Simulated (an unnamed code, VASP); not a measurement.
MgO in VASP and in the unnamed code

INCAR

```
SYSTEM = MgO
PREC = Accurate
ENCUT = 600
EDIFF = 1E-6
ISMEAR = 0
SIGMA = 0.05
LREAL = .False.
LASPH = .True.
NELM = 120
ALGO = Normal
ISIF = 2
LWAVE = .False.
LCHARG = .False.
GGA = PS
NBANDS = 26
GGA_COMPAT = .False.
```

The input KPOINTS:

```
regular mesh
0
Gamma
  9 9 4
  0 0 0
```

The input POSCAR:

```
MgO
1.0
    3.2960959901      0.0000000000      0.0000000000
   -1.6480479951      2.8545028607      0.0000000000
    0.0000000000      0.0000000000     10.5462303291
Mg O
4 4
Direct
    0.3322863847      0.6645727694      0.9695925587
   -0.0000195067     -0.0000390134      0.2209429155
   -0.0055861999     -0.0111723997      0.7209429155
    0.6665516850      0.3331033699      0.4695925587
    0.3419348749      0.6838697498      0.7799203897
    0.0004007927      0.0008015854      0.5295423161
    0.0013142891      0.0026285782      0.0295423161
    0.6666311493      0.3332622987      0.2799203897
```

Input for the unnamed code:

```yaml
crystal:
  lattice:
    - [3.2960959901, 0.0, 0.0]
    - [-1.6480479951, 2.8545028607, 0.0]
    - [0.0, 0.0, 10.5462303291]
  atoms:
    - { symbol: Mg, position: [0.3322863847, 0.6645727694, 0.9695925587] }
    - { symbol: Mg, position: [-1.95067e-05, -3.90134e-05, 0.2209429155] }
    - { symbol: Mg, position: [-0.0055861999, -0.0111723997, 0.7209429155] }
    - { symbol: Mg, position: [0.666551685, 0.3331033699, 0.4695925587] }
    - { symbol: O, position: [0.3419348749, 0.6838697498, 0.7799203897] }
    - { symbol: O, position: [0.0004007927, 0.0008015854, 0.5295423161] }
    - { symbol: O, position: [0.0013142891, 0.0026285782, 0.0295423161] }
    - { symbol: O, position: [0.6666311493, 0.3332622987, 0.2799203897] }
basis:
  ecutwfc: 520.0
kpoints:
  mp_grid: { grid: [9, 9, 4] }
hamiltonian:
  xc: pbesol
  pseudopotentials: { kind: paw, paw: { folder: soft_1 } }
scf:
  occupations: { method: gaussian, width: 0.05 }
output:
  forces: true
  stress: true
  eigenvalues: true
```

Change from the starting cell: mode 20 frozen in at +0.049 Å, equal normal strain along x, y and z +0.0125.

Alike in both runs: task single point; functional PBEsol; k mesh 9 × 9 × 4; occupations gaussian, width 0.05 eV; no spin polarisation.

|  | VASP | unnamed code |
| --- | --- | --- |
| version | VASP 6.6.1 | unnamed code |
| potentials or method | VASP PAW PBE potentials, release 64 (Mg, O) | scalar-relativistic, plane waves, PAW |
| plane-wave cutoff (eV) | 600 | 520 |
| valence electrons in the cell | 32 | 64 |

|  | VASP | unnamed code | unnamed code less VASP |
| --- | --- | --- | --- |
| gap on the k mesh at the Fermi level (eV) | 3.25 | 3.26 | +0.003 |
| least direct gap on the mesh (eV) | 3.25 | 3.26 | +0.003 |
| pressure (GPa) | -4.5 | -4.0 | +0.50 |
| traceless stress, the component that is largest in VASP (GPa) | -0.67 | -0.65 | +0.015 |
| rms of the force components (eV/Å) | 0.167 | 0.165 | -0.0022 |

VASP's potentials were made for PBE, not for PBEsol, and the unnamed code warns of the same on its side. Atom by atom the forces differ by 0.002 eV/Å (rms over components). VASP's potentials hold 32 valence electrons a cell and the unnamed code's 64, so a difference there can come from the potentials and not from the codes.

How long it took:

|  | VASP | unnamed code |
| --- | --- | --- |
| wall time | not given | 38 s |
| run on | 1 core | 2 threads |
| processor | virtual AMD Turin | Arm Neoverse N1 |
| launch command | `mpirun -np 1 vasp_std > vasp.out` | `dft run input.yaml --threads 2 --pin off --max-ram 4096MiB --backend cpu --events-out ev --progress --plain --runs-dir out` |

Each time is that of a single run on a host shared with other jobs, which can slow it. A run may also have computed things that aren't shown. The unnamed code was a development build. These times show the scale of the cost.
